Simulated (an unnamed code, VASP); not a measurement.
# Two plane-wave programs on NiGe6Pd

```
CELL_PARAMETERS angstrom
0.00000 4.09735 4.09735
4.09735 0.00000 4.09735
4.09735 4.09735 0.00000
ATOMIC_POSITIONS crystal
Ni 0.00000 0.00000 0.00000
Ge 0.50000 0.00000 0.00000
Ge 0.00000 0.50000 0.50000
Ge 0.00000 0.50000 0.00000
Ge 0.50000 0.00000 0.50000
Ge 0.00000 0.00000 0.50000
Ge 0.50000 0.50000 0.00000
Pd 0.50000 0.50000 0.50000
```

Change from the starting cell: species swapped into the MnCuPt6 type (Fm-3m, No. 225).

Alike in both runs: functional PBE; k mesh 8 × 8 × 8; occupations gaussian, width 0.1 eV; no spin polarisation.

The unnamed code relaxed the structure, and its values are those at the end. VASP's run is a single point on that final structure, the one shown.

|  | VASP | unnamed code |
| --- | --- | --- |
| version | VASP 6.6.1 | unnamed code |
| potentials or method | VASP PAW PBE potentials, release 64 (Ni, Ge_d, Pd) | scalar-relativistic, plane waves, PAW |
| plane-wave cutoff (eV) | 600 | 420 |
| valence electrons in the cell | 104 | 120 |

The unnamed code gave:

| Quantity | Value |
| --- | --- |
| gap on the k mesh at the Fermi level (eV) | none |
| pressure (GPa) | 0.0 |

What did VASP give for the same quantities?

gap on the k mesh at the Fermi level (eV): none; pressure (GPa): 0.1.

A gap of «none» marks a metal or a gap that the smearing closes. VASP's potentials hold 104 valence electrons a cell and the unnamed code's 120, so a difference there can come from the potentials and not from the codes.

How long it took:

|  | unnamed code | VASP |
| --- | --- | --- |
| wall time | 74 s | not given |
| run on | 1 thread | 1 core |
| processor | Intel Xeon at 2.7 GHz | virtual AMD Turin |
| launch command | `dft run input.yaml --threads 1 --pin off --max-ram 2560MiB --backend cpu --events-out ev --progress --plain --runs-dir out` | `mpirun -np 1 vasp_std > vasp.out` |

Each run was timed once on a shared host, so it is rough. The unnamed code's time covers its whole relaxation, of 4 steps. The unnamed code was a development build.
